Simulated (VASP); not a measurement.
Input of a VASP 6.6.1 run:

INCAR

```
SYSTEM = WC
PREC = Accurate
ENCUT = 600
EDIFF = 1E-6
ISMEAR = -1
SIGMA = 0.1
LREAL = .False.
LASPH = .True.
NELM = 120
ALGO = Normal
ISIF = 2
LWAVE = .False.
LCHARG = .False.
GGA = PE
NBANDS = 16
GGA_COMPAT = .False.
```

Contents of KPOINTS:

```
Automatic mesh
0
Gamma
  18 18 18
  0 0 0
```

The input POSCAR:

```
WC
1.0
    0.0000000000      1.8676687044      1.8676687044
    1.8676687044      0.0000000000      1.8676687044
    1.8676687044      1.8676687044      0.0000000000
W C
1 1
Direct
    0.0000000000      0.0000000000      0.0000000000
    0.5000000000      0.5000000000      0.5000000000
```

Potentials or basis: VASP PAW PBE potentials, release 64 (W_sv, C).

Launch:

```bash
$ cat potpaw_PBE.64/W_sv/POTCAR potpaw_PBE.64/C/POTCAR > POTCAR
$ mpirun -np 1 vasp_std > vasp.out
```

Task: Estimate the band gap on the k mesh.

Result: Zero (bands 9 and 10 overlap by 6.34 eV).

Task: Predict the pressure.

Result: 484.4 GPa.

Caveat: the cell stands under pressure; spin-orbit coupling is left out, which moves the levels of the heavy elements.

Run time: the PBE single point behind this (2 atoms in its input) took 33 s of wall time on one MPI rank of Intel Xeon 8481C. The host was shared with other jobs.
